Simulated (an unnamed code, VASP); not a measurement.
# Ta in VASP and in the unnamed code

```
CELL_PARAMETERS angstrom
2.88799 0.00000 0.00000
-1.44399 2.50107 0.00000
0.00000 0.00000 5.11811
ATOMIC_POSITIONS crystal
Ta 0.66667 0.33333 0.75000
Ta 0.33333 0.66667 0.25000
```

Alike in both runs: functional r2SCAN; k mesh 18 × 18 × 8; occupations gaussian, width 0.1 eV; no spin polarisation.

The unnamed code relaxed the structure, and its values are those at the end. VASP's run is a single point on that final structure, the one shown.

```csv
,VASP,unnamed code
version,VASP 6.6.1,unnamed code
potentials or method,"VASP PAW PBE potentials, release 64 (Ta_pv)","scalar-relativistic, plane waves, PAW"
plane-wave cutoff (eV),520,500
valence electrons in the cell,22,26
```

The unnamed code gave:

| Item | Value |
| --- | --- |
| gap on the k mesh at the Fermi level (eV) | none |
| pressure (GPa) | 0.0 |

Problem. What did VASP give for the same quantities?

Solution. gap on the k mesh at the Fermi level (eV): none; pressure (GPa): 0.6.

VASP's potentials were made for PBE, not for r2SCAN. A gap of «none» marks a metal or a gap that the smearing closes. The functional is the same, so the differences come from potentials, cutoffs and numerics. VASP's potentials hold 22 valence electrons a cell and the unnamed code's 26, so a difference there can come from the potentials and not from the codes.

Spin-orbit coupling is off throughout.

Run times:

- unnamed code: 118 s of wall time on 1 thread of an Intel Xeon at 2.5 GHz (Skylake/Cascade Lake), started by `dft run input.yaml --threads 1 --pin off --max-ram 2560MiB --backend cpu --events-out ev --progress --plain --runs-dir out`.

Each run was timed once on a shared host, so it is rough. The unnamed code's time covers its whole relaxation, of 5 steps. The unnamed code was a development build.
